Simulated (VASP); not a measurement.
BN: single point with LDA

Crystal: BN.

```
B N
1.0
     2.49824    0.00000    0.00000
    -1.24912    2.16354    0.00000
     0.00000    0.00000    6.63570
B N
2 2
Direct
  0.33333 0.66667 0.25000
  0.66667 0.33333 0.75000
  0.33333 0.66667 0.75000
  0.66667 0.33333 0.25000
```

```json
{"Program": "VASP 6.6.1", "Task": "single point", "Functional": "LDA", "Potentials or basis": "VASP PAW LDA potentials, release 64 (B, N)", "Cutoff": "600 eV", "k mesh": "12 × 12 × 4", "Occupations": "gaussian, width 0.01 eV", "Spin": "no spin polarisation"}
```

```json
{
 "Pressure": "-2.7 GPa",
 "Band gap on the k mesh": "4.09 eV (least direct gap 4.51 eV)"
}
```

Stress tensor (GPa, compression positive):
```
-3.59  0.00  0.00
 0.00 -3.59  0.00
 0.00  0.00 -0.81
```

Levels at points of the mesh, in eV from the valence-band top:
| k point | band 5 | band 6 | band 7 | band 8 | band 9 | band 10 | band 11 | band 12 |
| --- | --- | --- | --- | --- | --- | --- | --- | --- |
| (0.00, 0.00, 0.00) | -1.33 | -1.33 | -1.30 | -1.30 | 4.94 | 10.06 | 11.49 | 11.49 |
| (0.50, 0.00, 0.00) | -4.17 | -4.10 | -1.49 | -0.44 | 4.09 | 5.54 | 9.53 | 10.01 |
| (0.00, 0.00, 0.50) | -1.31 | -1.31 | -1.31 | -1.31 | 7.37 | 7.37 | 11.55 | 11.55 |
| (0.50, 0.00, 0.50) | -4.14 | -4.14 | -0.94 | -0.94 | 4.57 | 4.57 | 9.97 | 9.97 |

Run time: 31 s on 1 thread of Intel(R) Xeon(R) Processor (Emerald Rapids), with other jobs on the host, peak memory 0.16 GiB.

A k mesh can miss the band edges. LDA gaps usually lie below the measured ones, often by a third to a half.
